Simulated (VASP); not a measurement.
Wanted: the native input for a VASP 6.6.1 run.

```yaml
Task: single point
Functional: revPBE
Potentials_or_basis: VASP PAW PBE potentials, release 64 (Co)
Cutoff: 520 eV
k_mesh: 22 × 22 × 22
Occupations: fermi-dirac, width 0.1 eV
Spin: no spin polarisation
Dipole_correction: no
Further_INCAR_settings: ALGO = Normal; EDIFF = 1e-06; NBANDS = 10
```

The structure of Co lies in POSCAR:

```
Co
1.0
    2.2998754767      0.0000000000      0.0000000000
    0.0000000000      2.2998754767      0.0000000000
    0.0000000000      0.0000000000      2.2998754767
Co
1
Direct
    0.0000000000      0.0000000000      0.0000000000
```

One way to write it, as run:

INCAR

```
SYSTEM = Co
PREC     = Accurate       ! precision mode
ENCUT    = 520            ! plane-wave cutoff, eV
EDIFF    = 1E-6           ! SCF threshold, eV
ISMEAR   = -1             ! smearing method
SIGMA    = 0.1            ! smearing width, eV
LREAL    = .False.        ! projectors in reciprocal space
LASPH    = .True.         ! aspherical terms in the spheres
NELM     = 100            ! most SCF steps
ALGO     = Normal         ! electronic algorithm
ISIF     = 2              ! what is computed and relaxed
LWAVE    = .False.        ! write WAVECAR
LCHARG   = .False.        ! write CHGCAR
GGA      = RE             ! functional
NBANDS   = 10             ! bands
```

KPOINTS

```
regular mesh
0
Gamma
  22 22 22
  0 0 0
```

Potentials or basis: VASP PAW PBE potentials, release 64 (Co).

Launch:

```sh
$ cat potpaw_PBE.64/Co/POTCAR > POTCAR
$ mpirun -np 1 vasp_std > vasp.out
```

It gave:

The pressure is -0.6 GPa.

Caveat: the PAW data sets were made with another functional, which shifts forces and pressure a little; the run has no spin polarisation.

It took 16 s on 1 thread of Intel(R) Xeon(R) 6975P-C (Granite Rapids), on a shared host, peak memory 0.15 GiB.
